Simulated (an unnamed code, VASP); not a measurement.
## One calculation of Zr, two programs

```
Zr
1.0
     5.23960    0.00000    0.00000
    -2.61980    4.53762    0.00000
     0.00000    0.00000    5.37614
Zr
4
Cartesian
  2.6198 1.5125 0.0000
  0.0000 3.0251 2.6881
  2.6198 1.5125 2.6881
  0.0000 3.0251 5.3761
```

Alike in both runs: functional r2SCAN; k mesh 12 × 12 × 8; occupations gaussian, width 0.1 eV; no spin polarisation.

The unnamed code relaxed the structure, and its values are those at the end. VASP's run is a single point on that final structure, the one shown.

|  | VASP | unnamed code |
| --- | --- | --- |
| version | VASP 6.6.1 | unnamed code |
| potentials or method | VASP PAW PBE potentials, release 64 (Zr_sv) | scalar-relativistic, plane waves, PAW |
| plane-wave cutoff (eV) | 520 | 500 |
| valence electrons in the cell | 48 | 48 |

|  | VASP | unnamed code | unnamed code less VASP |
| --- | --- | --- | --- |
| gap on the k mesh at the Fermi level (eV) | none | none | - |
| pressure (GPa) | 0.1 | 0.0 | -0.06 |

VASP's potentials were made for PBE, not for r2SCAN. A gap of «none» marks a metal or a gap that the smearing closes. The unnamed code's warnings: structure snapped to symmetry.

Run times:

- unnamed code: 174 s of wall time on 1 thread of an Arm Neoverse V1, started by `dft run input.yaml --threads 1 --pin off --max-ram 2560MiB --backend cpu --events-out ev --progress --plain --runs-dir out`.

Each run was timed once on a host shared with other jobs, which can slow it. The unnamed code's time covers its whole relaxation, of 3 steps. The unnamed code was a development build. These times show the scale of the cost.
